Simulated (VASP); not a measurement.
# Rb3ZnF6 (I4/mmm) in VASP: single point with r2SCAN

Aim: the single point of Rb3ZnF6 with r2SCAN.

Program: VASP 6.6.1. These are calculated values, not measurements. Logs are shortened: lines on timing, memory, paths and dates and some standing lists are left out, and cuts for length are marked.

## (1) The cell of the first run

Symmetry: I4/mmm, No. 139, tetragonal system. The conventional cell has a = 6.062 Å, b = 6.062 Å, c = 9.933 Å, α = 90.00°, β = 90.00°, γ = 90.00°. Within 3.7 Å of Rb (site symmetry 4/mmm) lie 10 F at 2.78 to 3.25 Å. Within 3.6 Å of Rb (site symmetry -4m2) lie 8 F at 2.75 to 3.05 Å. Within 2.9 Å of F (site symmetry 4mm) lie 1 Zn at 2.18 Å and 1 Rb at 2.78 Å and 4 F at 2.87 Å. F (site symmetry m2m) has 1 Zn at 1.86 Å and 1 F at 2.35 Å within 2.5 Å. Zn (site symmetry 4/mmm) has 6 F at 1.86 to 2.18 Å within 2.5 Å.

## (2) Single point, r2SCAN

POSCAR reads:

```
Rb3ZnF6
1.0
    0.0000000000      6.0619664662      0.0000000000
    6.0619664662      0.0000000000      0.0000000000
    3.0309832331      3.0309832331     -4.9662500033
Rb F Zn
3 6 1
Direct
    0.5000000000      0.5000000000      0.0000000000
    0.7500000000      0.2500000000      0.5000000000
    0.2500000000      0.7500000000      0.5000000000
    0.2197914303      0.2197914303      0.5604171394
    0.7802085697      0.7802085697      0.4395828606
    0.0000000000      0.3064975285      0.0000000000
    0.3064975285      0.0000000000      0.0000000000
    0.0000000000      0.6935024715      0.0000000000
    0.6935024715      0.0000000000      0.0000000000
    0.0000000000      0.0000000000      0.0000000000
```

INCAR.step1 reads:

```
ALGO = Normal
EDIFF = 1E-4
ENCUT = 520
GGA = PE
ISMEAR = -1
LASPH = True
LCHARG = False
LREAL = False
LWAVE = True
NBANDS = 52
NELM = 60
PREC = Accurate
SIGMA = 0.0871
```

INCAR.step2 reads:

```
ALGO = Normal
EDIFF = 1E-6
ENCUT = 520
ISIF = 2
ISMEAR = -1
ISTART = 1
LASPH = True
LCHARG = False
LMIXTAU = True
LREAL = False
LWAVE = False
METAGGA = R2SCAN
NBANDS = 52
NELM = 60
PREC = Accurate
SIGMA = 0.0871
```

KPOINTS reads:

```
k-points
0
Gamma
  6 6 6
```

Potentials or basis: VASP PAW PBE potentials, release 64 (Rb_sv, F, Zn).

Started as:

```
> cat potpaw_PBE.64/Rb_sv/POTCAR potpaw_PBE.64/F/POTCAR potpaw_PBE.64/Zn/POTCAR > POTCAR
> cp INCAR.step1 INCAR
> mpirun -np 1 vasp_std > vasp.out
> cp INCAR.step2 INCAR
> mpirun -np 1 vasp_std > vasp.out
```

OUTCAR:

```text
EDIFF = 1E-6
   ENCUT = 520
   ISIF = 2
   ISMEAR = -1
   ISTART = 1
   LASPH = True
   LREAL = False
   METAGGA = R2SCAN
   NELM = 60
   PREC = Accurate

 ion  position               nearest neighbor table
   1  0.500  0.500  0.000-   4 2.78   5 2.78   7 3.25   8 3.25   9 3.25   6 3.25   7 3.25   9 3.25
                             6 3.25   8 3.25   2 3.92   2 3.92   3 3.92   3 3.92   3 3.92   2 3.92
   2  0.750  0.250  0.500-   7 2.75   9 2.75   6 2.75   8 2.75   4 3.05   5 3.05   5 3.05   4 3.05
                            10 3.92   1 3.92   1 3.92  10 3.92  10 3.92   1 3.92   1 3.92  10 3.92
   3  0.250  0.750  0.500-   6 2.75   8 2.75   7 2.75   9 2.75   4 3.05   5 3.05   5 3.05   4 3.05
                             1 3.92  10 3.92  10 3.92   1 3.92  10 3.92   1 3.92   1 3.92  10 3.92
   4  0.220  0.220  0.560-  10 2.18   1 2.78   2 3.05   3 3.05   2 3.05   3 3.05
   5  0.780  0.780  0.440-  10 2.18   1 2.78   3 3.05   2 3.05   2 3.05   3 3.05
   6  0.000  0.306  0.000-  10 1.86   2 2.75   3 2.75   1 3.25   1 3.25
   7  0.306  0.000  0.000-  10 1.86   3 2.75   2 2.75   1 3.25   1 3.25
   8  0.000  0.694  0.000-  10 1.86   2 2.75   3 2.75   1 3.25   1 3.25
   9  0.694  0.000  0.000-  10 1.86   3 2.75   2 2.75   1 3.25   1 3.25
  10  0.000  0.000  0.000-   6 1.86   7 1.86   8 1.86   9 1.86   4 2.18   5 2.18   2 3.92   3 3.92
                             2 3.92   3 3.92   2 3.92   3 3.92   2 3.92   3 3.92   1 4.29   1 4.29

  LATTYP: Found a body centered tetragonal cell.
 ALAT       =     6.0619664662
 C/A-ratio  =     1.6384947132

  Lattice vectors:

 A1 = (  -3.0309832331,   3.0309832331,   4.9662500033)
 A2 = (   3.0309832331,  -3.0309832331,   4.9662500033)
 A3 = (   3.0309832331,   3.0309832331,  -4.9662500033)

Analysis of symmetry for initial positions (statically):
=====================================================================
 Subroutine PRICEL returns:
 Original cell was already a primitive cell.

 Routine SETGRP: Setting up the symmetry group for a
 body centered tetragonal supercell.

 Subroutine GETGRP returns: Found 16 space group operations
 (whereof 16 operations were pure point group operations)
 out of a pool of 16 trial point group operations.

The static configuration has the point symmetry D_4h.

Analysis of symmetry for dynamics (positions and initial velocities):
=====================================================================
 Subroutine PRICEL returns:
 Original cell was already a primitive cell.

 Routine SETGRP: Setting up the symmetry group for a
 body centered tetragonal supercell.

 Subroutine GETGRP returns: Found 16 space group operations
 (whereof 16 operations were pure point group operations)
 out of a pool of 16 trial point group operations.

The dynamic configuration has the point symmetry D_4h.

 Subroutine INISYM returns: Found 16 space group operations
 (whereof 16 operations are pure point group operations),
 and found     1 'primitive' translations

----------------------------------------------------------------------------------------

                                     Primitive cell

  volume of cell :     182.4970

  direct lattice vectors                    reciprocal lattice vectors
     0.000000000  6.061966466  0.000000000     0.000000000  0.164962971  0.100679587
     6.061966466  0.000000000  0.000000000     0.164962971  0.000000000  0.100679587
     3.030983233  3.030983233 -4.966250003     0.000000000  0.000000000 -0.201359174

  length of vectors
     6.061966466  6.061966466  6.560286412     0.193259311  0.193259311  0.201359174

  position of ions in fractional coordinates (direct lattice)
     0.500000000  0.500000000  0.000000000
     0.750000000  0.250000000  0.500000000
     0.250000000  0.750000000  0.500000000
     0.219791430  0.219791430  0.560417139
     0.780208570  0.780208570  0.439582861
     0.000000000  0.306497529  0.000000000
     0.306497529  0.000000000  0.000000000
     0.000000000  0.693502471  0.000000000
     0.693502471  0.000000000  0.000000000
     0.000000000  0.000000000  0.000000000

  ion indices of the primitive-cell ions
   primitive index   ion index
                 1           1
                 2           2
                 3           3
                 4           4
                 5           5
                 6           6
                 7           7
                 8           8
                 9           9
                10          10

----------------------------------------------------------------------------------------

 KPOINTS: k-points

Automatic generation of k-mesh.
 Grid dimensions read from file:
 generate k-points for:    6    6    6

 Generating k-lattice:

  Cartesian coordinates                     Fractional coordinates (reciprocal lattice)
     0.000000000  0.027493829  0.016779931     0.166666667  0.000000000  0.000000000
     0.027493829  0.000000000  0.016779931     0.000000000  0.166666667  0.000000000
     0.000000000  0.000000000 -0.033559862     0.000000000  0.000000000  0.166666667

  Length of vectors
     0.032209885  0.032209885  0.033559862

  Shift w.r.t. Gamma in fractional coordinates (k-lattice)
     0.000000000  0.000000000  0.000000000

 Subroutine IBZKPT returns following result:
 ===========================================

 Found     30 irreducible k-points:

 Following reciprocal coordinates:
            Coordinates               Weight
  0.000000  0.000000  0.000000      1.000000
  0.166667  0.000000  0.000000      8.000000
  0.333333  0.000000  0.000000      8.000000
  0.500000  0.000000  0.000000      4.000000
  0.166667  0.166667  0.000000      8.000000
  0.333333  0.166667  0.000000     16.000000
[... 16 lines left out ...]
 -0.333333 -0.333333  0.166667      4.000000
 -0.166667 -0.333333  0.166667     16.000000
 [... further k-points ...]
   k-points           NKPTS =     30   k-points in BZ     NKDIM =     30   number of bands    NBANDS=     52
   number of dos      NEDOS =    301   number of ions     NIONS =     10
   total plane-waves  NPLWV = 115200
   dimension x,y,z NGX =    48 NGY =   48 NGZ =   50
   dimension x,y,z NGXF=    96 NGYF=   96 NGZF=  100
   ions per type =               3   6   1
   NGX,Y,Z   is equivalent  to a cutoff of  13.16, 13.16, 12.67 a.u.
   NGXF,Y,Z  is equivalent  to a cutoff of  26.33, 26.33, 25.34 a.u.
 SYSTEM =  unknown system
   PREC   = accura    normal or accurate (medium, high low for compatibility)
   ISTART =      1    job   : 0-new  1-cont  2-samecut
   ICHARG =      0    charge: 1-file 2-atom 10-const
   ISPIN  =      1    spin polarized calculation?
   LNONCOLLINEAR =      F non collinear calculations
   LSORBIT =      F    spin-orbit coupling
   LASPH  =      T    aspherical Exc in radial PAW
   ENCUT  =  520.0 eV  38.22 Ry    6.18 a.u.  11.27 11.27 12.20*2*pi/ulx,y,z
   NELM   =     60;   NELMIN=  2; NELMDL=  0     # of ELM steps
   EDIFF  = 0.1E-05   stopping-criterion for ELM
   LREAL  =      F    real-space projection
   EDIFFG = 0.1E-04   stopping-criterion for IOM
   NSW    =      0    number of steps for IOM
   IBRION =     -1    ionic relax: 0-MD 1-quasi-New 2-CG
   NFREE  =      0    steps in history (QN), initial steepest desc. (CG)
   ISIF   =      2    stress and relaxation
   ISYM   =      2    0-nonsym 1-usesym 2-fastsym
   POTIM  = 0.5000    time-step for ionic-motion
   TEBEG  =    0.0;   TEEND  =   0.0 temperature during run
   PSTRESS=    0.0 pullay stress
   NELECT =      81.0000    total number of electrons
   NUPDOWN=      -1.0000    fix difference up-down
   EMIN   =  10.00;   EMAX   =-10.00  energy-range for DOS
   EFERMI =   0.00;   METHOD = LEGACY
   ISMEAR =    -1;   SIGMA  =   0.09  broadening in eV -4-tet -1-fermi 0-gaus
   EFERMI_NEDOS =   21; number of points for ismear=-14 and -15
   IALGO  =     38    algorithm
   IMIX   =      4    mixing-type and parameters
     AMIX     =   0.40;   BMIX     =  1.00
     AMIX_MAG =   1.60;   BMIX_MAG =  1.00
  volume/ion in A,a.u.               =      18.25       123.16
  Fermi-wavevector in a.u.,A,eV,Ry     =   1.248776  2.359845 21.217498  1.559442
  Thomas-Fermi vector in A             =   2.382847
   LORBIT       =      0    0 simple, 1 ext, 2 COOP (PROOUT), +10 PAW based schemes
   METAGGA = R2SCAN    functional components
   LHFCALC =     F    Hartree Fock is set to
   AEXX    =    0.0000 exact exchange contribution
   IVDW    =     0    specifies the selected vdW correction
   LEPSILON=     F    determine dielectric tensor
   LRPA    =     F    only Hartree local field effects (RPA)
 non-spin polarized calculation
  energy-cutoff  :      520.00
  volume of cell :      182.50
 maximum number of plane-waves:      4978
 NGX is ok and might be reduce to    48

 number of electron      81.0000011 magnetization

 Free energy of the ion-electron system (eV)
  ---------------------------------------------------
  ext. energy  EPLUGINS =         0.00000000
  ---------------------------------------------------
  free energy    TOTEN  =       -94.77168726 eV

  energy without entropy =      -94.70165575  energy(sigma->0) =      -94.73667150

 E-fermi :  -2.2888     XC(G=0):  -9.1551

 val. band max:       -2.2895277553   @ k =   0.3333   0.1667   0.0000
 cond. band min:      -2.2858210258   @ k =   0.5000   0.0000   0.1667
 fundamental gap:      0.0037067295
 Fermi energy:        -2.2887713996

 k-point     1 :       0.0000    0.0000    0.0000
  band No.  band energies     occupation
      1     -27.1873      2.00000
      2     -26.5267      2.00000
      3     -26.4456      2.00000
      4     -24.7252      2.00000
      5     -24.3847      2.00000
      6     -24.1466      2.00000
[... 44 lines left out ...]
     51       8.6995      0.00000
     52       9.9058      0.00000

 k-point     2 :       0.1667    0.0000    0.0000
  band No.  band energies     occupation
      1     -27.1855      2.00000
      2     -26.5208      2.00000
      3     -26.4503      2.00000
      4     -24.7156      2.00000
      5     -24.4028      2.00000
      6     -24.1468      2.00000
[... 44 lines left out ...]
     51       8.9047      0.00000
     52       9.8143      0.00000
[... 1153 lines left out ...]
     51       8.8918      0.00000
     52       9.6206      0.00000

 k-point    24 :      -0.1667   -0.3333    0.1667
  band No.  band energies     occupation
      1     -27.1790      2.00000
      2     -26.4943      2.00000
      3     -26.4712      2.00000
      4     -24.7146      2.00000
      5     -24.4052      2.00000
      6     -24.2306      2.00000
[... 44 lines left out ...]
     51       8.6831      0.00000
     52       9.4502      0.00000

 [... further k-points ...]
[... 5 lines left out ...]
  --------------------------------------------------------------------------------------
  -------------------------------------------------------------------------------------
  Total        0.4660964      0.4660964     -0.0450730      0.0000000      0.0000000      0.0000000
  in kB        4.0919538      4.0919538     -0.3957050      0.0000000      0.0000000      0.0000000
  external PRESSURE =       2.5960675 kB  Pullay stress =       0.0000000 kB

 VOLUME and BASIS-vectors are now :
 -----------------------------------------------------------------------------
  energy-cutoff  :      520.00
  volume of cell :      182.50
      direct lattice vectors                 reciprocal lattice vectors
     0.000000000  6.061966466  0.000000000     0.000000000  0.164962971  0.100679587
     6.061966466  0.000000000  0.000000000     0.164962971  0.000000000  0.100679587
     3.030983233  3.030983233 -4.966250003     0.000000000  0.000000000 -0.201359174

 POSITION                                       TOTAL-FORCE (eV/Angst)
 -----------------------------------------------------------------------------------
      3.03098      3.03098      0.00000         0.000000     -0.000000      0.000000
      3.03098      6.06197     -2.48313         0.000000      0.000000      0.000000
      6.06197      3.03098     -2.48313         0.000000      0.000000      0.000000
      3.03098      3.03098     -2.78317         0.000000      0.000000      0.011586
      6.06197      6.06197     -2.18308        -0.000000     -0.000000     -0.011586
      1.85798      0.00000      0.00000         0.171314     -0.000000      0.000000
      0.00000      1.85798      0.00000         0.000000      0.171314      0.000000
      4.20399      0.00000      0.00000        -0.171314      0.000000      0.000000
      0.00000      4.20399      0.00000         0.000000     -0.171314      0.000000
      0.00000      0.00000      0.00000         0.000000      0.000000      0.000000
 -----------------------------------------------------------------------------------
    total drift:                                0.000000      0.000000     -0.000000

  FREE ENERGIE OF THE ION-ELECTRON SYSTEM (eV)
  ---------------------------------------------------
  free  energy   TOTEN  =       -94.7716872566 eV

  energy  without entropy=      -94.7016557483  energy(sigma->0) =      -94.73667150
```

Wall time 12 min (1 thread of AMD EPYC 9R45 (Zen 5), shared host); peak memory 0.49 GiB.

What came out:

```yaml
Free_energy: -94.7717 eV
Pressure: 0.3 GPa
Largest_force: 0.171 eV/Å
Band_gap_on_the_k_mesh: zero (an odd number of electrons rules out a gap without spin polarisation)
```

Forces on the atoms (eV/Å):
```
Rb   0.000  0.000  0.000
Rb   0.000  0.000  0.000
Rb   0.000  0.000  0.000
F    0.000  0.000  0.012
F    0.000  0.000 -0.012
F    0.171  0.000  0.000
F    0.000  0.171  0.000
F   -0.171  0.000  0.000
F    0.000 -0.171  0.000
Zn   0.000  0.000  0.000
```

Caveat: the PAW data sets were made with another functional, which shifts forces and pressure a little; an odd number of electrons without spin polarisation forces a metal; a magnetic or distorted state may lie lower.
